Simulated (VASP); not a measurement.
# Se (P6_3/mmc) in VASP: a series of runs

Se is run at these levels: PBE; tasks: single point, relaxation of shape and atoms at fixed volume, relaxation of cell and atoms.

Program: VASP 6.6.1. These are calculated values, not measurements. Logs are shortened: lines on timing, memory, paths and dates and some standing lists are left out, and cuts for length are marked.

## (1) The cell of the first run

It takes space group P6_3/mmc (No. 194, hexagonal). The conventional cell has a = 3.665 Å, b = 3.665 Å, c = 3.837 Å, α = 90.00°, β = 90.00°, γ = 120.00°. Se (site symmetry -6m2) has 14 Se at 2.86 to 3.84 Å within 3.9 Å.

This isn't the form of Se at room conditions, which is trigonal, of chains.

## (2) Single point, PBE

Contents of INCAR:

```
ALGO     = Normal         # electronic algorithm
EDIFF    = 1E-6           # SCF threshold, eV
ENCUT    = 520            # plane-wave cutoff, eV
GGA      = PE             # functional
ISIF     = 2              # what is computed and relaxed
ISMEAR   = -1             # smearing method
LASPH    = True           # aspherical terms in the spheres
LCHARG   = False          # write CHGCAR
LREAL    = False          # projectors in reciprocal space
LWAVE    = False          # write WAVECAR
NBANDS   = 13             # bands
NELM     = 100            # most SCF steps
PREC     = Accurate       # precision mode
SIGMA    = 0.08           # smearing width, eV
```

Contents of KPOINTS:

```
k-points
0
Gamma
  14 14 8
```

Contents of POSCAR:

```
Se
1.0
    3.6647948451      0.0000000000      0.0000000000
   -1.8323974225      3.1738054355      0.0000000000
    0.0000000000      0.0000000000      3.8366401481
Se
2
Direct
    0.3333333333      0.6666666667      0.2500000000
    0.6666666667      0.3333333333      0.7500000000
```

Potentials or basis: VASP PAW PBE potentials, release 64 (Se).

Command:

```sh
$ cat potpaw_PBE.64/Se/POTCAR > POTCAR
$ mpirun -np 1 vasp_std > vasp.out
```

OUTCAR:

```text
EDIFF = 1E-6
   ENCUT = 520
   GGA = PE
   ISIF = 2
   ISMEAR = -1
   LASPH = True
   LREAL = False
   NELM = 100
   PREC = Accurate

 ion  position               nearest neighbor table
   1  0.333  0.667  0.250-
   2  0.667  0.333  0.750-

  LATTYP: Found a hexagonal cell.
 ALAT       =     3.6647948451
 C/A-ratio  =     1.0468908384

  Lattice vectors:

 A1 = (   3.6647948451,   0.0000000000,   0.0000000000)
 A2 = (  -1.8323974225,   3.1738054355,   0.0000000000)
 A3 = (   0.0000000000,   0.0000000000,   3.8366401481)

Analysis of symmetry for initial positions (statically):
=====================================================================
 Subroutine PRICEL returns:
 Original cell was already a primitive cell.

 Routine SETGRP: Setting up the symmetry group for a
 hexagonal supercell.

 Subroutine GETGRP returns: Found 24 space group operations
 (whereof 12 operations were pure point group operations)
 out of a pool of 24 trial point group operations.

The static configuration has the point symmetry D_3d.
 The point group associated with its full space group is D_6h.

Analysis of symmetry for dynamics (positions and initial velocities):
=====================================================================
 Subroutine PRICEL returns:
 Original cell was already a primitive cell.

 Routine SETGRP: Setting up the symmetry group for a
 hexagonal supercell.

 Subroutine GETGRP returns: Found 24 space group operations
 (whereof 12 operations were pure point group operations)
 out of a pool of 24 trial point group operations.

The dynamic configuration has the point symmetry D_3d.
 The point group associated with its full space group is D_6h.

 Subroutine INISYM returns: Found 24 space group operations
 (whereof 12 operations are pure point group operations),
 and found     1 'primitive' translations

----------------------------------------------------------------------------------------

                                     Primitive cell

  volume of cell :      44.6253

  direct lattice vectors                    reciprocal lattice vectors
     3.664794845  0.000000000  0.000000000     0.272866570  0.157539588  0.000000000
    -1.832397422  3.173805435  0.000000000     0.000000000  0.315079176  0.000000000
     0.000000000  0.000000000  3.836640148     0.000000000  0.000000000  0.260644721

  length of vectors
     3.664794845  3.664794845  3.836640148     0.315079176  0.315079176  0.260644721

  position of ions in fractional coordinates (direct lattice)
     0.333333333  0.666666667  0.250000000
     0.666666667  0.333333333  0.750000000

  ion indices of the primitive-cell ions
   primitive index   ion index
                 1           1
                 2           2

----------------------------------------------------------------------------------------

 KPOINTS: k-points

Automatic generation of k-mesh.
 Grid dimensions read from file:
 generate k-points for:   14   14    8

 Generating k-lattice:

  Cartesian coordinates                     Fractional coordinates (reciprocal lattice)
     0.019490469  0.011252828  0.000000000     0.071428571 -0.000000000  0.000000000
     0.000000000  0.022505655  0.000000000     0.000000000  0.071428571  0.000000000
     0.000000000  0.000000000  0.032580590     0.000000000  0.000000000  0.125000000

  Length of vectors
     0.022505655  0.022505655  0.032580590

  Shift w.r.t. Gamma in fractional coordinates (k-lattice)
     0.000000000  0.000000000  0.000000000

 Subroutine IBZKPT returns following result:
 ===========================================

 Found    120 irreducible k-points:

 Following reciprocal coordinates:
            Coordinates               Weight
  0.000000  0.000000  0.000000      1.000000
  0.071429  0.000000  0.000000      6.000000
  0.142857  0.000000  0.000000      6.000000
  0.214286 -0.000000  0.000000      6.000000
  0.285714  0.000000  0.000000      6.000000
  0.357143 -0.000000  0.000000      6.000000
[... 16 lines left out ...]
  0.285714  0.285714  0.000000      6.000000
  0.357143  0.285714  0.000000      6.000000
 [... further k-points ...]
   k-points           NKPTS =    120   k-points in BZ     NKDIM =    120   number of bands    NBANDS=     13
   number of dos      NEDOS =    301   number of ions     NIONS =      2
   total plane-waves  NPLWV =  23520
   dimension x,y,z NGX =    28 NGY =   28 NGZ =   30
   dimension x,y,z NGXF=    56 NGYF=   56 NGZF=   60
   ions per type =               2
   NGX,Y,Z   is equivalent  to a cutoff of  12.70, 12.70, 13.00 a.u.
   NGXF,Y,Z  is equivalent  to a cutoff of  25.40, 25.40, 26.00 a.u.
 SYSTEM =  unknown system
   PREC   = accura    normal or accurate (medium, high low for compatibility)
   ISTART =      0    job   : 0-new  1-cont  2-samecut
   ICHARG =      2    charge: 1-file 2-atom 10-const
   ISPIN  =      1    spin polarized calculation?
   LNONCOLLINEAR =      F non collinear calculations
   LSORBIT =      F    spin-orbit coupling
   LASPH  =      T    aspherical Exc in radial PAW
   ENCUT  =  520.0 eV  38.22 Ry    6.18 a.u.   6.81  6.81  7.13*2*pi/ulx,y,z
   NELM   =    100;   NELMIN=  2; NELMDL= -5     # of ELM steps
   EDIFF  = 0.1E-05   stopping-criterion for ELM
   LREAL  =      F    real-space projection
   EDIFFG = 0.1E-04   stopping-criterion for IOM
   NSW    =      0    number of steps for IOM
   IBRION =     -1    ionic relax: 0-MD 1-quasi-New 2-CG
   NFREE  =      0    steps in history (QN), initial steepest desc. (CG)
   ISIF   =      2    stress and relaxation
   ISYM   =      2    0-nonsym 1-usesym 2-fastsym
   POTIM  = 0.5000    time-step for ionic-motion
   TEBEG  =    0.0;   TEEND  =   0.0 temperature during run
   PSTRESS=    0.0 pullay stress
   NELECT =      12.0000    total number of electrons
   NUPDOWN=      -1.0000    fix difference up-down
   EMIN   =  10.00;   EMAX   =-10.00  energy-range for DOS
   EFERMI =   0.00;   METHOD = LEGACY
   ISMEAR =    -1;   SIGMA  =   0.08  broadening in eV -4-tet -1-fermi 0-gaus
   EFERMI_NEDOS =   21; number of points for ismear=-14 and -15
   IALGO  =     38    algorithm
   IMIX   =      4    mixing-type and parameters
     AMIX     =   0.40;   BMIX     =  1.00
     AMIX_MAG =   1.60;   BMIX_MAG =  1.00
  volume/ion in A,a.u.               =      22.31       150.57
  Fermi-wavevector in a.u.,A,eV,Ry     =   1.056675  1.996827 15.191759  1.116563
  Thomas-Fermi vector in A             =   2.191920
   LORBIT       =      0    0 simple, 1 ext, 2 COOP (PROOUT), +10 PAW based schemes
   GGA     = PE    functional components
   LHFCALC =     F    Hartree Fock is set to
   AEXX    =    0.0000 exact exchange contribution
   IVDW    =     0    specifies the selected vdW correction
   LEPSILON=     F    determine dielectric tensor
   LRPA    =     F    only Hartree local field effects (RPA)
 non-spin polarized calculation
  energy-cutoff  :      520.00
  volume of cell :       44.63
 maximum number of plane-waves:      1222
 NGX is ok and might be reduce to    28

 number of electron      12.0000001 magnetization

 Free energy of the ion-electron system (eV)
  ---------------------------------------------------
  ext. energy  EPLUGINS =         0.00000000
  ---------------------------------------------------
  free energy    TOTEN  =        -6.29698935 eV

  energy without entropy =       -6.27264288  energy(sigma->0) =       -6.28481611

 E-fermi :   4.6685     XC(G=0): -10.0255

 val. band max:        4.6676952936   @ k =   0.2143  -0.0000   0.0000
 cond. band min:       4.6819918414   @ k =   0.0714   0.0000   0.3750
 fundamental gap:      0.0142965478
 Fermi energy:         4.6685379117

 k-point     1 :       0.0000    0.0000    0.0000
  band No.  band energies     occupation
      1     -11.2542      2.00000
      2      -5.5237      2.00000
      3      -0.0706      2.00000
      4       2.4089      2.00000
      5       2.4089      2.00000
      6       5.5106      0.00005
      7       5.5106      0.00005
      8       8.0324      0.00000
      9       8.9154      0.00000
     10      11.8984      0.00000
     11      14.6964      0.00000
     12      14.6964      0.00000
     13      16.4053      0.00000

 k-point     2 :       0.0714    0.0000    0.0000
  band No.  band energies     occupation
      1     -11.1988      2.00000
      2      -5.5834      2.00000
      3      -0.0107      2.00000
      4       2.2384      2.00000
      5       2.2873      2.00000
      6       5.3769      0.00029
      7       5.6427      0.00001
      8       7.8483      0.00000
      9       9.1440      0.00000
     10      12.1615      0.00000
     11      14.3666      0.00000
     12      14.7145      0.00000
     13      16.2261      0.00000

 k-point     3 :       0.1429    0.0000    0.0000
  band No.  band energies     occupation
      1     -11.0344      2.00000
      2      -5.7666      2.00000
      3       0.1672      2.00000
      4       1.8297      2.00000
      5       1.9935      2.00000
      6       5.0481      0.01725
      7       5.9568      0.00000
      8       7.3480      0.00000
      9       9.7281      0.00000
     10      12.4173      0.00000
     11      14.2750      0.00000
     12      14.8312      0.00000
     13      15.8203      0.00000

 k-point     4 :       0.2143   -0.0000    0.0000
  band No.  band energies     occupation
      1     -10.7673      2.00000
      2      -6.0781      2.00000
      3       0.4572      2.00000
      4       1.3683      2.00000
      5       1.6469      2.00000
      6       4.6677      1.00527
      7       6.3082      0.00000
      8       6.6438      0.00000
      9      10.2252      0.00000
     10      12.3066      0.00000
     11      15.1644      0.00000
     12      15.2010      0.00000
     13      15.3741      0.00000

 k-point     5 :       0.2857    0.0000    0.0000
  band No.  band energies     occupation
      1     -10.4107      2.00000
      2      -6.5069      2.00000
      3       0.8465      2.00000
      4       0.9804      2.00000
      5       1.3276      2.00000
      6       4.3396      1.96779
      7       5.8470      0.00000
      8       6.5991      0.00000
      9       9.9782      0.00000
     10      13.0142      0.00000
     11      14.9828      0.00000
     12      15.3134      0.00000
     13      15.7966      0.00000
[... 257 lines left out ...]
 k-point    22 :       0.3571    0.2143    0.0000
  band No.  band energies     occupation
      1      -9.0804      2.00000
      2      -7.9475      2.00000
      3      -0.8429      2.00000
      4       2.3172      2.00000
      5       2.3380      2.00000
      6       3.7395      1.99998
      7       3.7475      1.99998
      8       6.2429      0.00000
      9      10.7510      0.00000
     10      12.0711      0.00000
     11      13.7572      0.00000
     12      15.2097      0.00000
     13      18.5451      0.00000

 k-point    23 :       0.2857    0.2857    0.0000
  band No.  band energies     occupation
      1      -9.0306      2.00000
      2      -7.9833      2.00000
      3      -0.9789      2.00000
      4       2.4014      2.00000
      5       2.5172      2.00000
      6       3.6707      1.99999
      7       3.6905      1.99999
      8       6.1163      0.00000
      9      11.7995      0.00000
     10      11.8871      0.00000
     11      12.4985      0.00000
     12      15.1616      0.00000
     13      19.6164      0.00000

 k-point    24 :       0.3571    0.2857    0.0000
  band No.  band energies     occupation
      1      -8.7305      2.00000
      2      -8.2846      2.00000
      3      -1.1059      2.00000
      4       2.7552      2.00000
      5       2.8227      2.00000
      6       3.3084      2.00000
      7       3.3877      2.00000
      8       6.0683      0.00000
      9      11.7382      0.00000
     10      11.9152      0.00000
     11      13.4400      0.00000
     12      13.8965      0.00000
     13      20.0954      0.00000

 [... further k-points ...]
[... 5 lines left out ...]
  --------------------------------------------------------------------------------------
  -------------------------------------------------------------------------------------
  Total        0.0062492      0.0062492      0.0091733      0.0000000     -0.0000000      0.0000000
  in kB        0.2243657      0.2243657      0.3293498      0.0000000     -0.0000000      0.0000000
  external PRESSURE =       0.2593604 kB  Pullay stress =       0.0000000 kB

 VOLUME and BASIS-vectors are now :
 -----------------------------------------------------------------------------
  energy-cutoff  :      520.00
  volume of cell :       44.63
      direct lattice vectors                 reciprocal lattice vectors
     3.664794845  0.000000000  0.000000000     0.272866570  0.157539588  0.000000000
    -1.832397422  3.173805435  0.000000000     0.000000000  0.315079176  0.000000000
     0.000000000  0.000000000  3.836640148     0.000000000  0.000000000  0.260644721

 POSITION                                       TOTAL-FORCE (eV/Angst)
 -----------------------------------------------------------------------------------
     -0.00000      2.11587      0.95916         0.000000     -0.000000      0.000000
      1.83240      1.05794      2.87748        -0.000000      0.000000      0.000000
 -----------------------------------------------------------------------------------
    total drift:                               -0.000000      0.000000     -0.000000

  FREE ENERGIE OF THE ION-ELECTRON SYSTEM (eV)
  ---------------------------------------------------
  free  energy   TOTEN  =        -6.2969893502 eV

  energy  without entropy=       -6.2726428793  energy(sigma->0) =       -6.28481611
```

It took 50 s on 1 thread of Intel Xeon Platinum 8488C (Sapphire Rapids), shared host; peak memory 0.19 GiB.

Results:

| Item | Value |
| --- | --- |
| Free energy | -6.2970 eV |
| Pressure | 0.0 GPa |
| Band gap on the k mesh | zero (bands 6 and 7 overlap by 2.12 eV) |

[end of part 1 of 2]
